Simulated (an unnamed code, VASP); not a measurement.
BP: VASP beside the unnamed code

```
CELL_PARAMETERS angstrom
-0.06521 2.26832 2.26832
2.26832 -0.06521 2.26832
2.20310 2.20310 0.00000
ATOMIC_POSITIONS crystal
B 0.99777 0.99777 0.00223
P 0.25223 0.25223 0.24777
```

Change from the starting cell: shear_xy strain -5.8%.

Alike in both runs: task single point; functional r2SCAN; k mesh 10 × 10 × 10; no spin polarisation.

|  | VASP | unnamed code |
| --- | --- | --- |
| version | VASP 6.6.1 | unnamed code |
| potentials or method | VASP PAW PBE potentials, release 64 (B, P) | plane waves, PAW |
| plane-wave cutoff (eV) | 520 | 500 |
| occupations | gaussian, width 0.01 eV | fixed |
| valence electrons in the cell | 8 | 8 |

```csv
,VASP,unnamed code,unnamed code less VASP
gap on the k mesh at the Fermi level (eV),0.81,0.79,-0.024
pressure (GPa),-0.1,0.4,+0.51
"traceless stress, the component that is largest in VASP (GPa)",11.40,11.38,-0.023
rms of the force components (eV/Å),0.004,0.000,-0.0039
```

VASP's potentials were made for PBE, not for r2SCAN. Atom by atom the forces differ by 0.004 eV/Å (rms over components).

Run times:

- unnamed code: 2.3 s of wall time on 4 threads of an Arm Neoverse V2, started by `dft run input.yaml --threads 4 --pin off --max-ram 4608MiB --backend cpu --events-out ev --progress --plain --runs-dir out`.

Each run was timed once on a host shared with other jobs, which can slow it. A run may also have computed things that aren't shown. The unnamed code was a development build.
